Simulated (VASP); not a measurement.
The system is W.

```
W
1.0
    -1.58234    1.58234    1.58234
     1.58234   -1.58234    1.58234
     1.58234    1.58234   -1.58234
W
1
Direct
  0.00000 0.00000 0.00000
```

| Property | Result |
| --- | --- |
| Program | VASP 6.6.1 |
| Task | relaxation of volume and atoms at fixed shape |
| Functional | LDA |
| Potentials or basis | VASP PAW LDA potentials, release 64 (W_sv) |
| Cutoff | 500 eV |
| k mesh | 19 × 19 × 19 |
| Occupations | fermi-dirac, width 0.05 eV |
| Spin | no spin polarisation |

At the start: pressure -7.3 GPa; volume 15.85 Å³/atom.

Q: How do energy, volume and symmetry change on relaxing?

A: Over 3 steps the energy falls by 8.3 meV/atom and the volume is 15.50 Å³/atom (-2.2 %); space group Im-3m (No. 229, to 0.1 Å) before and after.

The path:
```csv
step,energy change (eV),largest force (eV/Å),pressure (GPa),volume (Å³)
1,0.0000,0.0000,-7.31,15.85
2,0.1130,0.0000,33.55,14.25
3,-0.0083,0.0000,-0.28,15.50
```

Final structure:
```yaml
crystal:
  lattice:
    - [-1.57083, 1.57083, 1.57083]
    - [1.57083, -1.57083, 1.57083]
    - [1.57083, 1.57083, -1.57083]
  atoms:
    - { symbol: W, position: [0.00000, 0.00000, 0.00000] }
```

Time and hardware: the LDA cell relaxation behind this took 64 s of wall time on one MPI rank of Intel Xeon (Emerald Rapids). Launch command: `mpirun -np 1 vasp_std > vasp.out`. The host was shared, so the time is rough.
